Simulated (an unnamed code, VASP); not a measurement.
# AlB2N3 in VASP and in the unnamed code

The input INCAR:

```
SYSTEM = AlB2N3
PREC = Accurate
ENCUT = 520
EDIFF = 1E-6
ISMEAR = 0
SIGMA = 0.1
LREAL = .False.
LASPH = .True.
NELM = 100
ALGO = Normal
ISIF = 2
LWAVE = .False.
LCHARG = .True.
GGA = PE
LELF = .True.
LVHAR = .True.
NBANDS = 36
```

Contents of KPOINTS:

```
regular mesh
0
Gamma
  6 6 4
  0 0 0
```

File POSCAR:

```
AlB2N3
1.0
    3.9269452200     -2.2672228800      0.0000000000
    3.9269452200      2.2672228800      0.0000000000
    0.0000000000      0.0000000000      6.9537036400
Al B N
2 4 6
Direct
    0.8333333300      0.1666666700      0.7500000000
    0.1666666700      0.8333333300      0.2500000000
    0.1666666700      0.5000000000      0.7500000000
    0.5000000000      0.8333333300      0.7500000000
    0.5000000000      0.1666666700      0.2500000000
    0.8333333300      0.5000000000      0.2500000000
    0.1666666700      0.5000000000      0.2500000000
    0.8333333300      0.1666666700      0.2500000000
    0.5000000000      0.8333333300      0.2500000000
    0.5000000000      0.1666666700      0.7500000000
    0.1666666700      0.8333333300      0.7500000000
    0.8333333300      0.5000000000      0.7500000000
```

Input for the unnamed code:

```yaml
crystal:
  lattice:
    - [3.92694522, -2.26722288, 0.0]
    - [3.92694522, 2.26722288, 0.0]
    - [0.0, 0.0, 6.95370364]
  atoms:
    - { symbol: Al, position: [0.83333333, 0.16666667, 0.75] }
    - { symbol: Al, position: [0.16666667, 0.83333333, 0.25] }
    - { symbol: B, position: [0.16666667, 0.5, 0.75] }
    - { symbol: B, position: [0.5, 0.83333333, 0.75] }
    - { symbol: B, position: [0.5, 0.16666667, 0.25] }
    - { symbol: B, position: [0.83333333, 0.5, 0.25] }
    - { symbol: "N", position: [0.16666667, 0.5, 0.25] }
    - { symbol: "N", position: [0.83333333, 0.16666667, 0.25] }
    - { symbol: "N", position: [0.5, 0.83333333, 0.25] }
    - { symbol: "N", position: [0.5, 0.16666667, 0.75] }
    - { symbol: "N", position: [0.16666667, 0.83333333, 0.75] }
    - { symbol: "N", position: [0.83333333, 0.5, 0.75] }
basis:
  ecutwfc: 420
kpoints:
  mp_grid: { grid: [6, 6, 4] }
hamiltonian:
  xc: pbe
scf:
  occupations: { method: gaussian, width: 0.1 }
  lower_state_search: "off"
output:
  forces: true
  stress: true
  eigenvalues: true
```

Alike in both runs: task single point; functional PBE; k mesh 6 × 6 × 4; occupations gaussian, width 0.1 eV; no spin polarisation.

|  | VASP | unnamed code |
| --- | --- | --- |
| version | VASP 6.6.1 | unnamed code |
| potentials or method | VASP PAW PBE potentials, release 64 (Al, B, N) | scalar-relativistic, plane waves, PAW |
| plane-wave cutoff (eV) | 520 | 420 |
| valence electrons in the cell | 48 | 48 |

```csv
,VASP,unnamed code,unnamed code less VASP
gap on the k mesh at the Fermi level (eV),4.15,4.16,+0.009
least direct gap on the mesh (eV),4.21,4.22,+0.009
rms of the force components (eV/Å),6.063,5.976,-0.0870
```

Atom by atom the forces differ by 0.087 eV/Å (rms over components).

Run times:

|  | VASP | unnamed code |
| --- | --- | --- |
| wall time | not given | 11 s |
| run on | 1 core | 1 thread |
| processor | Intel Xeon 6975P-C (Granite Rapids) | Arm Neoverse V1 |
| launch command | `mpirun -np 1 vasp_std > vasp.out` | `dft run input.yaml --threads 1 --pin off --max-ram 2560MiB --backend cpu --events-out ev --progress --plain --runs-dir out` |

Each run was timed once on a shared host, so it is rough. A run may also have computed things that aren't shown. The unnamed code was a development build.
